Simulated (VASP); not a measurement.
Set up this calculation in VASP 6.6.1, as the native input.

* Task: single point
* Functional: PBE
* Potentials or basis: VASP PAW PBE potentials, release 64 (Ca_sv, O)
* Cutoff: 520 eV
* k mesh: 9 × 9 × 3
* Occupations: gaussian, width 0.02 eV
* Spin: no spin polarisation
* Dipole correction: no
* Further INCAR settings: ALGO = Normal; EDIFF = 1e-07; NBANDS = 42

The structure of CaO lies in POSCAR:

```
CaO
1.0
    3.3757460432      0.0000000000      0.0000000000
   -1.6878730216      2.9234818301      0.0000000000
    0.0000000000      0.0000000000     11.4305339078
Ca O
4 4
Direct
    0.0000000000      0.0000000000      0.0000000000
    0.3333333333      0.6666666667      0.2500000000
    0.0000000000      0.0000000000      0.5000000000
    0.6666666667      0.3333333333      0.7500000000
    0.6666666667      0.3333333333      0.1225009499
    0.6666666667      0.3333333333      0.3774990501
    0.3333333333      0.6666666667      0.6225009499
    0.3333333333      0.6666666667      0.8774990501
```

One way to write it, as run:

INCAR

```
SYSTEM = CaO
  PREC = Accurate
  ENCUT = 520
  EDIFF = 1E-7
  ISMEAR = 0
  SIGMA = 0.02
  LREAL = .FALSE.
  LASPH = .TRUE.
  NELM = 100
  ALGO = Normal
  ISIF = 2
  LWAVE = .FALSE.
  LCHARG = .FALSE.
  GGA = PE
  NBANDS = 42
```

KPOINTS

```
regular mesh
0
G
  9 9 3
  0 0 0
```

Potentials or basis: VASP PAW PBE potentials, release 64 (Ca_sv, O).

The run is started by

```console
$ cat potpaw_PBE.64/Ca_sv/POTCAR potpaw_PBE.64/O/POTCAR > POTCAR
$ mpirun -np 1 vasp_std > vasp.out
```

Results of the run:

```yaml
Pressure: 0.5 GPa
Largest_force: 0.005 eV/Å
Band_gap_on_the_k_mesh: 3.44 eV (least direct gap 3.79 eV)
```

It took 78 s on 1 thread of Intel(R) Xeon(R) 6975P-C (Granite Rapids), with other jobs on the host, peak memory 0.29 GiB.
